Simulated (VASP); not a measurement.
Input of a VASP 6.6.1 run:

File INCAR:

```
SYSTEM = CdTeS4
PREC = Accurate
ENCUT = 600
EDIFF = 1E-7
ISMEAR = 0
SIGMA = 0.1
LREAL = .FALSE.
LASPH = .TRUE.
NELM = 100
ALGO = Normal
ISIF = 3
LWAVE = .FALSE.
LCHARG = .FALSE.
GGA = PE
IBRION = 2
NSW = 100
EDIFFG = -0.01
```

File KPOINTS:

```
regular mesh
0
G
  8 8 8
  0 0 0
```

The input POSCAR:

```
CdTeS4
1.0
    0.0000000000      3.9911370685      3.9911370685
    3.9911370685      0.0000000000      3.9911370685
    3.9911370685      3.9911370685      0.0000000000
Cd Te S
1 1 4
Direct
    0.2500000000      0.2500000000      0.2500000000
    0.0000000000      0.0000000000      0.0000000000
    0.6091001507      0.6091001507      0.6091001507
    0.1726995479      0.6091001507      0.6091001507
    0.6091001507      0.6091001507      0.1726995479
    0.6091001507      0.1726995479      0.6091001507
```

Potentials or basis: VASP PAW PBE potentials, release 64 (Cd, Te, S).

The run is started by

```bash
$ cat potpaw_PBE.64/Cd/POTCAR potpaw_PBE.64/Te/POTCAR potpaw_PBE.64/S/POTCAR > POTCAR
$ mpirun -np 1 vasp_std > vasp.out
```

Problem. Predict the relaxed volume.

Solution. 20.08 Å³/atom.

Problem. Estimate the band gap on the k mesh.

Solution. Zero (bands 21 and 22 overlap by 1.05 eV).

Forces in eV/Å, atoms in the order of the input:
```
Cd   0.000  0.000  0.000
Te   0.000  0.000  0.000
S    0.004  0.004  0.004
S    0.004 -0.004 -0.004
S   -0.004 -0.004  0.004
S   -0.004  0.004 -0.004
```

Caveat: spin-orbit coupling is left out, which moves the levels of the heavy elements.

The PBE cell relaxation behind this (6 atoms in its input) took 9.2 min of wall time on one MPI rank of Intel Xeon 6975P-C (Granite Rapids). The host was shared with other jobs.
